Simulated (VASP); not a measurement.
# Mn (Fd-3m) in VASP: notebook

The runs below take Mn through single point, with PBE.

Program: VASP 6.6.1. These are calculated values, not measurements. Logs are shortened: lines on timing, memory, paths and dates and some standing lists are left out, and cuts for length are marked.

## (1) The cell of the first run

The structure is cubic, space group Fd-3m (No. 227). Conventional cell: a = 4.746 Å, b = 4.746 Å, c = 4.746 Å, α = 90.00°, β = 90.00°, γ = 90.00°. Within 2.7 Å of Mn (site symmetry -43m) lie 4 Mn at 2.05 Å.

This isn't the form of Mn at room conditions, which is a 58-atom cubic cell.

## (2) Single point, PBE (13.36 Å³/atom)

File INCAR:

```
SYSTEM = Mn
PREC = Accurate
ENCUT = 520
EDIFF = 1E-6
ISMEAR = -1
SIGMA = 0.1
LREAL = .False.
LASPH = .True.
NELM = 100
ALGO = Normal
ISIF = 2
LWAVE = .False.
LCHARG = .True.
GGA = PE
LELF = .True.
LVHAR = .True.
NBANDS = 20
```

File KPOINTS:

```
regular mesh
0
Gamma
  18 18 18
  0 0 0
```

File POSCAR:

```
Mn
1.0
    0.0000000000      2.3728614376      2.3728614376
    2.3728614376      0.0000000000      2.3728614376
    2.3728614376      2.3728614376      0.0000000000
Mn
2
Direct
    0.1250000000      0.1250000000      0.1250000000
    0.8750000000      0.8750000000      0.8750000000
```

Potentials or basis: VASP PAW PBE potentials, release 64 (Mn_pv).

Run with:

```console
$ cat potpaw_PBE.64/Mn_pv/POTCAR > POTCAR
$ mpirun -np 1 vasp_std > vasp.out
```

OUTCAR:

```text
SYSTEM = Mn
   PREC = Accurate
   ENCUT = 520
   EDIFF = 1E-6
   ISMEAR = -1
   LREAL = .False.
   LASPH = .True.
   NELM = 100
   ISIF = 2
   GGA = PE

 ion  position               nearest neighbor table
   1  0.125  0.125  0.125-   2 2.05   2 2.05   2 2.05   2 2.05
   2  0.875  0.875  0.875-   1 2.05   1 2.05   1 2.05   1 2.05

  LATTYP: Found a face centered cubic cell.
 ALAT       =     4.7457228752

  Lattice vectors:

 A1 = (   0.0000000000,   2.3728614376,   2.3728614376)
 A2 = (   2.3728614376,   0.0000000000,   2.3728614376)
 A3 = (   2.3728614376,   2.3728614376,   0.0000000000)

Analysis of symmetry for initial positions (statically):
=====================================================================
 Subroutine PRICEL returns:
 Original cell was already a primitive cell.

 Routine SETGRP: Setting up the symmetry group for a
 face centered cubic supercell.

 Subroutine GETGRP returns: Found 48 space group operations
 (whereof 12 operations were pure point group operations)
 out of a pool of 48 trial point group operations.

The static configuration has the point symmetry D_3d.
 The point group associated with its full space group is O_h .

Analysis of symmetry for dynamics (positions and initial velocities):
=====================================================================
 Subroutine PRICEL returns:
 Original cell was already a primitive cell.

 Routine SETGRP: Setting up the symmetry group for a
 face centered cubic supercell.

 Subroutine GETGRP returns: Found 48 space group operations
 (whereof 12 operations were pure point group operations)
 out of a pool of 48 trial point group operations.

The dynamic configuration has the point symmetry D_3d.
 The point group associated with its full space group is O_h .

 Subroutine INISYM returns: Found 48 space group operations
 (whereof 12 operations are pure point group operations),
 and found     1 'primitive' translations

----------------------------------------------------------------------------------------

                                     Primitive cell

  volume of cell :      26.7207

  direct lattice vectors                    reciprocal lattice vectors
     0.000000000  2.372861438  2.372861438    -0.210716054  0.210716054  0.210716054
     2.372861438  0.000000000  2.372861438     0.210716054 -0.210716054  0.210716054
     2.372861438  2.372861438  0.000000000     0.210716054  0.210716054 -0.210716054
[... 73 lines left out ...]
   NGXF,Y,Z  is equivalent  to a cutoff of  27.74, 27.74, 27.74 a.u.
 SYSTEM =  Mn
   PREC   = accura    normal or accurate (medium, high low for compatibility)
   ISTART =      0    job   : 0-new  1-cont  2-samecut
   ICHARG =      2    charge: 1-file 2-atom 10-const
   ISPIN  =      1    spin polarized calculation?
   LNONCOLLINEAR =      F non collinear calculations
   LSORBIT =      F    spin-orbit coupling
   LASPH  =      T    aspherical Exc in radial PAW
   ENCUT  =  520.0 eV  38.22 Ry    6.18 a.u.   6.24  6.24  6.24*2*pi/ulx,y,z
   NELM   =    100;   NELMIN=  2; NELMDL= -5     # of ELM steps
   EDIFF  = 0.1E-05   stopping-criterion for ELM
   LREAL  =      F    real-space projection
[... 7 lines left out ...]
   TEBEG  =    0.0;   TEEND  =   0.0 temperature during run
   PSTRESS=    0.0 pullay stress
   NELECT =      26.0000    total number of electrons
   NUPDOWN=      -1.0000    fix difference up-down
   EMIN   =  10.00;   EMAX   =-10.00  energy-range for DOS
   EFERMI =   0.00;   METHOD = LEGACY
   ISMEAR =    -1;   SIGMA  =   0.10  broadening in eV -4-tet -1-fermi 0-gaus
   EFERMI_NEDOS =   21; number of points for ismear=-14 and -15
   IALGO  =     38    algorithm
   IMIX   =      4    mixing-type and parameters
     AMIX     =   0.40;   BMIX     =  1.00
     AMIX_MAG =   1.60;   BMIX_MAG =  1.00
  volume/ion in A,a.u.               =      13.36        90.16
  Fermi-wavevector in a.u.,A,eV,Ry     =   1.622247  3.065602 35.806240  2.631684
  Thomas-Fermi vector in A             =   2.715891
   LORBIT       =      0    0 simple, 1 ext, 2 COOP (PROOUT), +10 PAW based schemes
   GGA     = PE    functional components
   LHFCALC =     F    Hartree Fock is set to
   AEXX    =    0.0000 exact exchange contribution
   IVDW    =     0    specifies the selected vdW correction
   LEPSILON=     F    determine dielectric tensor
   LRPA    =     F    only Hartree local field effects (RPA)
 non-spin polarized calculation
  energy-cutoff  :      520.00
  volume of cell :       26.72
 maximum number of plane-waves:       745
 NGX is ok and might be reduce to    28
   NGX = 13   NGY = 13   NGZ = 13

 number of electron      25.9999990 magnetization

 Free energy of the ion-electron system (eV)
  ---------------------------------------------------
  ext. energy  EPLUGINS =         0.00000000
  ---------------------------------------------------
  free energy    TOTEN  =       -14.94283526 eV

  energy without entropy =      -14.88035013  energy(sigma->0) =      -14.91159270

 E-fermi :   7.5044     XC(G=0): -12.3749

 val. band max:        7.5033114529   @ k =  -0.3889   0.2778   0.0000
 cond. band min:       7.5048885267   @ k =  -0.2222   0.2222   0.0000
 fundamental gap:      0.0015770738
 Fermi energy:         7.5043771027

 k-point     1 :       0.0000    0.0000    0.0000
  band No.  band energies     occupation
      1     -40.5656      2.00000
      2     -40.5656      2.00000
      3     -40.5656      2.00000
      4     -39.5690      2.00000
      5     -39.5690      2.00000
      6     -39.5690      2.00000
[... 541 lines left out ...]
     19      19.7870      0.00000
     20      21.6779      0.00000

 [... further k-points ...]

------------------------ aborting loop because EDIFF is reached ----------------------------------------

  FORCE on cell =-STRESS in cart. coord.  units (eV):
  Direction    XX          YY          ZZ          XY          YZ          ZX
  --------------------------------------------------------------------------------------
  -------------------------------------------------------------------------------------
  Total        4.2554434      4.2554434      4.2554434      0.0000000      0.0000000      0.0000000
  in kB      255.1574576    255.1574576    255.1574576      0.0000000      0.0000000      0.0000000
  external PRESSURE =     255.1574576 kB  Pullay stress =       0.0000000 kB

 VOLUME and BASIS-vectors are now :
 -----------------------------------------------------------------------------
  energy-cutoff  :      520.00
  volume of cell :       26.72
      direct lattice vectors                 reciprocal lattice vectors
     0.000000000  2.372861438  2.372861438    -0.210716054  0.210716054  0.210716054
     2.372861438  0.000000000  2.372861438     0.210716054 -0.210716054  0.210716054
     2.372861438  2.372861438  0.000000000     0.210716054  0.210716054 -0.210716054

 POSITION                                       TOTAL-FORCE (eV/Angst)
 -----------------------------------------------------------------------------------
      0.59322      0.59322      0.59322         0.000000     -0.000000      0.000000
      4.15251      4.15251      4.15251        -0.000000      0.000000     -0.000000
 -----------------------------------------------------------------------------------
    total drift:                                0.000000     -0.000000     -0.000000

  FREE ENERGIE OF THE ION-ELECTRON SYSTEM (eV)
  ---------------------------------------------------
  free  energy   TOTEN  =       -14.9428352646 eV

  energy  without entropy=      -14.8803501315  energy(sigma->0) =      -14.91159270
```

Run time: 74 s. Hardware: 1 thread of Intel Xeon Platinum 8488C (Sapphire Rapids), shared host; peak memory 0.21 GiB.

What came out:

```
Free energy            : -14.9428 eV
Pressure               : 25.5 GPa
Band gap on the k mesh : zero (bands 13 and 14 overlap by 0.73 eV)
```

Caveat: atoms lie so close that the PAW spheres overlap strongly, which falsifies energies and pressures; the cell stands under pressure; the run has no spin polarisation. Spin polarisation is off, so any magnetic state and its effect on volume and gap are missing.

## (3) Single point, PBE (13.97 Å³/atom)

This run uses another cell than the first one, of 13.97 Å³/atom.

File INCAR:

```
SYSTEM = Mn
PREC = Accurate
ENCUT = 520
EDIFF = 1E-6
ISMEAR = -1
SIGMA = 0.1
LREAL = .FALSE.
LASPH = .TRUE.
NELM = 60
ALGO = Normal
ISIF = 2
LWAVE = .FALSE.
LCHARG = .FALSE.
GGA = PE
NBANDS = 20
```

File KPOINTS:

```
regular mesh
0
G
  18 18 18
  0 0 0
```

File POSCAR:

```
Mn
1.0
    0.0000000000      2.4082825020      2.4082825020
    2.4082825020      0.0000000000      2.4082825020
    2.4082825020      2.4082825020      0.0000000000
Mn
2
Direct
    0.1250000000      0.1250000000      0.1250000000
    0.8750000000      0.8750000000      0.8750000000
```

Potentials or basis: VASP PAW PBE potentials, release 64 (Mn_pv).

Run with:

```console
$ cat potpaw_PBE.64/Mn_pv/POTCAR > POTCAR
$ mpirun -np 1 vasp_std > vasp.out
```

Run time: 60 s. Hardware: 1 thread of Intel Xeon Platinum 8488C (Sapphire Rapids), shared host; peak memory 0.21 GiB.

Results (log left out):

```
Free energy            : -15.0965 eV
Pressure               : 15.3 GPa
Band gap on the k mesh : zero (bands 13 and 14 overlap by 0.72 eV)
```

Levels at points of the mesh, in eV from the Fermi level:
```
           k point  band 10  band 11  band 12  band 13  band 14  band 15  band 16  band 17
(0.00, 0.00, 0.00)    -1.86    -1.86    -1.86     0.46     0.46     0.46     2.51     2.51
(0.50, 0.00, 0.00)    -2.25    -1.92    -1.92    -0.43     1.18     1.18     2.17     2.17
(0.50, 0.50, 0.00)    -1.83    -0.52    -0.52     0.03     0.03     2.41     2.41     3.85
```

Caveat: atoms lie so close that the PAW spheres overlap strongly, which falsifies energies and pressures; the cell stands under pressure; the run has no spin polarisation. Spin polarisation is off, so any magnetic state and its effect on volume and gap are missing.
